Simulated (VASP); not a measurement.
A run of VASP 6.6.1:

The input INCAR:

```
SYSTEM = Li
ALGO = Normal
EDIFF = 1E-6
ENCUT = 750
GGA = CA
GGA_COMPAT = .FALSE.
ISIF = 2
ISMEAR = -1
LASPH = .TRUE.
LCHARG = .TRUE.
LELF = .TRUE.
LREAL = .FALSE.
LVHAR = .TRUE.
LWAVE = .FALSE.
NBANDS = 8
NELM = 120
PREC = Accurate
SIGMA = 0.1
```

The input KPOINTS:

```
k-points
0
G
  21 21 21
  0 0 0
```

The input POSCAR:

```
Li
1.0
    0.0000000000      1.5892380309      1.5892380309
    1.5892380309      0.0000000000      1.5892380309
    1.5892380309      1.5892380309      0.0000000000
Li
1
Direct
    0.0000000000      0.0000000000      0.0000000000
```

Potentials or basis: VASP PAW LDA potentials, release 64 (Li_sv).

Command:

```console
$ cat potpaw_LDA.64/Li_sv/POTCAR > POTCAR
$ mpirun -np 1 vasp_std > vasp.out
```

Hardware: 1 thread of Intel(R) Xeon(R) Processor (Emerald Rapids), on a shared host.

**Question.** Estimate the wall time of this run.

**Answer.** It took 17 s on 1 thread of Intel(R) Xeon(R) Processor (Emerald Rapids), on a shared host, peak memory 0.13 GiB. Counts: scf iterations 10, k points 286.
